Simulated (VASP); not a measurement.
# Os in VASP: further runs

The runs below take Os through electric field gradients, with PBEsol.

Program: VASP 6.6.1. These are calculated values, not measurements. Logs are shortened: lines on timing, memory, paths and dates and some standing lists are left out, and cuts for length are marked.

### Step 1. The cell of the first run

Symmetry: R-3m, No. 166, trigonal system. The conventional cell has a = 2.792 Å, b = 2.792 Å, c = 6.536 Å, α = 90.00°, β = 90.00°, γ = 120.00°. Os (site symmetry -3m) has 12 Os at 2.71 to 2.79 Å within 3.6 Å.

### Step 2. Electric field gradients, PBEsol (equal xy, yz and zx shear strains of -3 %)

The input, INCAR:

```
  ALGO = Normal
  EDIFF = 1E-8
  ENCUT = 520
  GGA = PS
  GGA_COMPAT = False
  ISIF = 2
  ISMEAR = -1
  LASPH = True
  LCHARG = False
  LEFG = True
  LREAL = False
  LWAVE = False
  NBANDS = 10
  NELM = 120
  PREC = Accurate
  SIGMA = 0.05
```

The input, KPOINTS:

```
k-points
0
Gamma
  14 14 14
```

The input, POSCAR:

```
Os
1.0
   -0.0583500000      1.9158250000      1.9158250000
    1.9158250000     -0.0583500000      1.9158250000
    1.9158250000      1.9158250000     -0.0583500000
Os
1
Direct
    0.0000000000      0.0000000000      0.0000000000
```

Potentials or basis: VASP PAW PBE potentials, release 64 (Os).

Started as:

```sh
cat potpaw_PBE.64/Os/POTCAR > POTCAR
mpirun -np 1 vasp_std > vasp.out
```

OUTCAR:

```text
EDIFF = 1E-8
   ENCUT = 520
   GGA = PS
   ISIF = 2
   ISMEAR = -1
   LASPH = True
   LREAL = False
   NELM = 120
   PREC = Accurate

 ion  position               nearest neighbor table
   1  0.000  0.000  0.000-

  LATTYP: Found a trigonal (rhomboedric) cell.
 ALAT       =     2.7100139453
 COS(alpha) =     0.4693254694

  Lattice vectors:

 A1 = (  -0.0583500000,   1.9158250000,   1.9158250000)
 A2 = (   1.9158250000,  -0.0583500000,   1.9158250000)
 A3 = (   1.9158250000,   1.9158250000,  -0.0583500000)

Analysis of symmetry for initial positions (statically):
=====================================================================
 Subroutine PRICEL returns:
 Original cell was already a primitive cell.

 Routine SETGRP: Setting up the symmetry group for a
 trigonal (rhombohedral) supercell.

 Subroutine GETGRP returns: Found 12 space group operations
 (whereof 12 operations were pure point group operations)
 out of a pool of 12 trial point group operations.

The static configuration has the point symmetry D_3d.

Analysis of symmetry for dynamics (positions and initial velocities):
=====================================================================
 Subroutine PRICEL returns:
 Original cell was already a primitive cell.

 Routine SETGRP: Setting up the symmetry group for a
 trigonal (rhombohedral) supercell.

 Subroutine GETGRP returns: Found 12 space group operations
 (whereof 12 operations were pure point group operations)
 out of a pool of 12 trial point group operations.

The dynamic configuration has the point symmetry D_3d.

 Subroutine INISYM returns: Found 12 space group operations
 (whereof 12 operations are pure point group operations),
 and found     1 'primitive' translations

----------------------------------------------------------------------------------------

                                     Primitive cell

  volume of cell :      14.7059

  direct lattice vectors                    reciprocal lattice vectors
    -0.058350000  1.915825000  1.915825000    -0.249353802  0.257186905  0.257186905
     1.915825000 -0.058350000  1.915825000     0.257186905 -0.249353802  0.257186905
     1.915825000  1.915825000 -0.058350000     0.257186905  0.257186905 -0.249353802

  length of vectors
     2.710013945  2.710013945  2.710013945     0.440984724  0.440984724  0.440984724

  position of ions in fractional coordinates (direct lattice)
     0.000000000  0.000000000  0.000000000

  ion indices of the primitive-cell ions
   primitive index   ion index
                 1           1

----------------------------------------------------------------------------------------

 KPOINTS: k-points

Automatic generation of k-mesh.
 Grid dimensions read from file:
 generate k-points for:   14   14   14

 Generating k-lattice:

  Cartesian coordinates                     Fractional coordinates (reciprocal lattice)
    -0.017810986  0.018370493  0.018370493     0.071428571  0.000000000 -0.000000000
     0.018370493 -0.017810986  0.018370493     0.000000000  0.071428571 -0.000000000
     0.018370493  0.018370493 -0.017810986     0.000000000  0.000000000  0.071428571

  Length of vectors
     0.031498909  0.031498909  0.031498909

  Shift w.r.t. Gamma in fractional coordinates (k-lattice)
     0.000000000  0.000000000  0.000000000

 Subroutine IBZKPT returns following result:
 ===========================================

 Found    288 irreducible k-points:

 Following reciprocal coordinates:
            Coordinates               Weight
  0.000000  0.000000  0.000000      1.000000
  0.071429  0.000000 -0.000000      6.000000
  0.142857 -0.000000 -0.000000      6.000000
  0.214286 -0.000000 -0.000000      6.000000
  0.285714 -0.000000 -0.000000      6.000000
  0.357143  0.000000 -0.000000      6.000000
[... 16 lines left out ...]
  0.214286  0.142857 -0.000000     12.000000
  0.285714  0.142857  0.000000     12.000000
 [... further k-points ...]
   k-points           NKPTS =    288   k-points in BZ     NKDIM =    288   number of bands    NBANDS=     10
   number of dos      NEDOS =    301   number of ions     NIONS =      1
   total plane-waves  NPLWV =   8000
   dimension x,y,z NGX =    20 NGY =   20 NGZ =   20
   dimension x,y,z NGXF=    40 NGYF=   40 NGZF=   40
   ions per type =               1
   NGX,Y,Z   is equivalent  to a cutoff of  12.27, 12.27, 12.27 a.u.
   NGXF,Y,Z  is equivalent  to a cutoff of  24.54, 24.54, 24.54 a.u.
 SYSTEM =  unknown system
   PREC   = accura    normal or accurate (medium, high low for compatibility)
   ISTART =      0    job   : 0-new  1-cont  2-samecut
   ICHARG =      2    charge: 1-file 2-atom 10-const
   ISPIN  =      1    spin polarized calculation?
   LNONCOLLINEAR =      F non collinear calculations
   LSORBIT =      F    spin-orbit coupling
   LASPH  =      T    aspherical Exc in radial PAW
   ENCUT  =  520.0 eV  38.22 Ry    6.18 a.u.   5.04  5.04  5.04*2*pi/ulx,y,z
   NELM   =    120;   NELMIN=  2; NELMDL= -5     # of ELM steps
   EDIFF  = 0.1E-07   stopping-criterion for ELM
   LREAL  =      F    real-space projection
   EDIFFG = 0.1E-06   stopping-criterion for IOM
   NSW    =      0    number of steps for IOM
   IBRION =     -1    ionic relax: 0-MD 1-quasi-New 2-CG
   NFREE  =      0    steps in history (QN), initial steepest desc. (CG)
   ISIF   =      2    stress and relaxation
   ISYM   =      2    0-nonsym 1-usesym 2-fastsym
   POTIM  = 0.5000    time-step for ionic-motion
   TEBEG  =    0.0;   TEEND  =   0.0 temperature during run
   PSTRESS=    0.0 pullay stress
   NELECT =       8.0000    total number of electrons
   NUPDOWN=      -1.0000    fix difference up-down
   EMIN   =  10.00;   EMAX   =-10.00  energy-range for DOS
   EFERMI =   0.00;   METHOD = LEGACY
   ISMEAR =    -1;   SIGMA  =   0.05  broadening in eV -4-tet -1-fermi 0-gaus
   EFERMI_NEDOS =   21; number of points for ismear=-14 and -15
   IALGO  =     38    algorithm
   IMIX   =      4    mixing-type and parameters
     AMIX     =   0.40;   BMIX     =  1.00
     AMIX_MAG =   1.60;   BMIX_MAG =  1.00
  volume/ion in A,a.u.               =      14.71        99.24
  Fermi-wavevector in a.u.,A,eV,Ry     =   1.336413  2.525454 24.299993  1.785999
  Thomas-Fermi vector in A             =   2.465041
   LORBIT       =      0    0 simple, 1 ext, 2 COOP (PROOUT), +10 PAW based schemes
   GGA     = PS    functional components
   LHFCALC =     F    Hartree Fock is set to
   AEXX    =    0.0000 exact exchange contribution
   IVDW    =     0    specifies the selected vdW correction
   LEPSILON=     F    determine dielectric tensor
   LRPA    =     F    only Hartree local field effects (RPA)
 non-spin polarized calculation
  energy-cutoff  :      520.00
  volume of cell :       14.71
 maximum number of plane-waves:       410
   NGX = 11   NGY = 11   NGZ = 11

 number of electron       8.0000000 magnetization

 Free energy of the ion-electron system (eV)
  ---------------------------------------------------
  ext. energy  EPLUGINS =         0.00000000
  ---------------------------------------------------
  free energy    TOTEN  =       -12.01756199 eV

  energy without entropy =      -12.00911558  energy(sigma->0) =      -12.01333879

 E-fermi :   8.4221     XC(G=0): -13.8668

 val. band max:        8.4165718867   @ k =  -0.2143   0.2143   0.0714
 cond. band min:       8.4248175518   @ k =  -0.1429   0.1429   0.1429
 fundamental gap:      0.0082456651
 Fermi energy:         8.4220747889

 k-point     1 :       0.0000    0.0000    0.0000
  band No.  band energies     occupation
      1      -1.9769      2.00000
      2       5.3627      2.00000
      3       5.3627      2.00000
      4       6.1637      2.00000
      5       8.5226      0.23605
      6       8.5226      0.23605
      7      22.7263      0.00000
      8      27.8110      0.00000
      9      27.8110      0.00000
     10      29.2389      0.00000

 k-point     2 :       0.0714    0.0000   -0.0000
  band No.  band energies     occupation
      1      -1.7565      2.00000
      2       5.2815      2.00000
      3       5.4400      2.00000
      4       6.2309      2.00000
      5       8.4589      0.64724
      6       8.4666      0.58185
      7      23.1221      0.00000
      8      26.8710      0.00000
      9      28.2158      0.00000
     10      29.4853      0.00000
[... 274 lines left out ...]
 k-point    24 :       0.2857    0.1429    0.0000
  band No.  band energies     occupation
      1       0.7473      2.00000
      2       4.1624      2.00000
      3       5.8138      2.00000
      4       7.0565      2.00000
      5       8.0880      1.99749
      6       9.5312      0.00000
      7      23.4698      0.00000
      8      26.5374      0.00000
      9      28.9322      0.00000
     10      29.7791      0.00000

 [... further k-points ...]

------------------------ aborting loop because EDIFF is reached ----------------------------------------

  FORCE on cell =-STRESS in cart. coord.  units (eV):
  Direction    XX          YY          ZZ          XY          YZ          ZX
  --------------------------------------------------------------------------------------
  -------------------------------------------------------------------------------------
  Total       -1.7265688     -1.7265688     -1.7265688      0.7020529      0.7020529      0.7020529
  in kB     -188.1056539   -188.1056539   -188.1056539     76.4870301     76.4870301     76.4870301
  external PRESSURE =    -188.1056539 kB  Pullay stress =       0.0000000 kB

 VOLUME and BASIS-vectors are now :
 -----------------------------------------------------------------------------
  energy-cutoff  :      520.00
  volume of cell :       14.71
      direct lattice vectors                 reciprocal lattice vectors
    -0.058350000  1.915825000  1.915825000    -0.249353802  0.257186905  0.257186905
     1.915825000 -0.058350000  1.915825000     0.257186905 -0.249353802  0.257186905
     1.915825000  1.915825000 -0.058350000     0.257186905  0.257186905 -0.249353802

 POSITION                                       TOTAL-FORCE (eV/Angst)
 -----------------------------------------------------------------------------------
      0.00000      0.00000      0.00000        -0.000000      0.000000     -0.000000
 -----------------------------------------------------------------------------------
    total drift:                                0.000000     -0.000000     -0.000000

  FREE ENERGIE OF THE ION-ELECTRON SYSTEM (eV)
  ---------------------------------------------------
  free  energy   TOTEN  =       -12.0175619906 eV

  energy  without entropy=      -12.0091155818  energy(sigma->0) =      -12.01333879

 Electric field gradients (V/A^2)
---------------------------------------------------------------------
 ion       V_xx      V_yy      V_zz      V_xy      V_xz      V_yz
---------------------------------------------------------------------
   1      -0.000     0.000     0.000   -46.282   -46.282   -46.282
---------------------------------------------------------------------

 Electric field gradients after diagonalization (V/A^2)
 (convention: |V_zz| > |V_xx| > |V_yy|)
----------------------------------------------------------------------
 ion       V_xx      V_yy      V_zz     asymmetry (V_yy - V_xx)/ V_zz
----------------------------------------------------------------------
   1      46.282    46.282   -92.563       0.000
----------------------------------------------------------------------

           NMR quadrupolar parameters

 Cq : quadrupolar parameter    Cq=e*Q*V_zz/h
 eta: asymmetry parameters     (V_yy - V_xx)/ V_zz
 Q  : nuclear electric quadrupole moment in mb (millibarn)
----------------------------------------------------------------------
 ion       Cq(MHz)       eta       Q (mb)
----------------------------------------------------------------------
   1      -0.224       0.000       1.000
----------------------------------------------------------------------
```

Wall time 41 s (1 thread of Intel Xeon 8481C, shared host); peak memory 0.16 GiB.

What came out:

```yaml
Free_energy: -12.0176 eV
Pressure: -18.8 GPa
Band_gap_on_the_k_mesh: zero (bands 4 and 5 overlap by 3.48 eV)
Largest_electric_field_gradient_by_atom: Os -92.6 V/Å²
```

Electric field gradients, principal values (V/Å²):
| atom | least | middle | greatest (by size) |
| --- | --- | --- | --- |
| 1 Os | 46.282 | 46.282 | -92.563 |

Caveat: the cell differs from its parent crystal (equal xy, yz and zx shear strains of -3 %); the cell stands under tension; without QUAD_EFG the Cq values of the log hold for a quadrupole moment of 1 mb, not for the nuclei; the PAW data sets were made with another functional, which shifts forces and pressure a little; spin-orbit coupling is left out, which moves the levels of the heavy elements.

(Continued in part 2 of 2.)
